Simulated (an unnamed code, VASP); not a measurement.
# One calculation of TiAl, two programs

File INCAR:

```
PREC = Accurate
ENCUT = 600
EDIFF = 1E-7
ISMEAR = 0
SIGMA = 0.1
LREAL = False
LASPH = True
NELM = 100
ALGO = Fast
ISIF = 3
LWAVE = False
LCHARG = False
IBRION = 2
NSW = 100
EDIFFG = -0.005
```

KPOINTS

```
Automatic mesh
0
Gamma
  14 14 14
```

The input POSCAR:

```
TiAl
1.0
    3.1790640000      0.0000000000      0.0000000000
    0.0000000000      3.1790640000      0.0000000000
    0.0000000000      0.0000000000      3.1790640000
Ti Al
1 1
Direct
    0.0000000000      0.0000000000      0.0000000000
    0.5000000000      0.5000000000      0.5000000000
```

Input for the unnamed code:

```yaml
crystal:
  lattice:
    - [3.179064, 0.0, 0.0]
    - [0.0, 3.179064, 0.0]
    - [0.0, 0.0, 3.179064]
  atoms:
    - { symbol: Ti, position: [0.0, 0.0, 0.0] }
    - { symbol: Al, position: [0.5, 0.5, 0.5] }
basis:
  ecutwfc: 520.0
kpoints:
  mp_grid: { grid: [14, 14, 14] }
hamiltonian:
  xc: lda
  pseudopotentials: { kind: paw, paw: { folder: soft_1 } }
scf:
  occupations: { method: gaussian, width: 0.1 }
output:
  forces: true
  stress: true
  eigenvalues: true
relax:
  adjacent_minimum: "off"
  f_tol: 0.005
  max_steps: 80
  cell: { stress_tol: 0.05 }
```

Alike in both runs: task relaxation of cell and atoms; functional LDA; k mesh 14 × 14 × 14; occupations gaussian, width 0.1 eV; no spin polarisation.

|  | VASP | unnamed code |
| --- | --- | --- |
| version | VASP 6.6.1 | unnamed code |
| potentials or method | VASP PAW LDA potentials, release 64 (Ti_sv, Al), cutoff 600 eV | scalar-relativistic, plane waves, PAW |
| valence electrons in the cell | 15 | 15 |

The unnamed code gave:

| Property | Result |
| --- | --- |
| gap on the k mesh at the Fermi level, each at its own relaxed structure (eV) | none |
| relaxed volume (Å³/atom) | 15.25 |
| relaxed cell length with the largest relative difference (Å) | 3.124 |

Problem. Estimate VASP's values.

Solution. gap on the k mesh at the Fermi level, each at its own relaxed structure (eV): none; relaxed volume (Å³/atom): 15.27; relaxed cell length with the largest relative difference (Å): 3.126.

LDA's correlation is that of Perdew and Zunger in VASP and of Perdew and Wang (1992) in the unnamed code. A gap of «none» marks a metal or a gap that the smearing closes.

How long it took:

- unnamed code: 5.3 s of wall time on 1 thread of an AMD EPYC 9R45 (Zen 5), started by `dft run input.yaml --threads 1 --pin off --max-ram 2048MiB --backend cpu --events-out ev --progress --plain --runs-dir out`.

Each run was timed once on a shared host, so it is rough. The unnamed code's time covers its whole relaxation, of 5 steps. The unnamed code was a development build. These times show the scale of the cost.
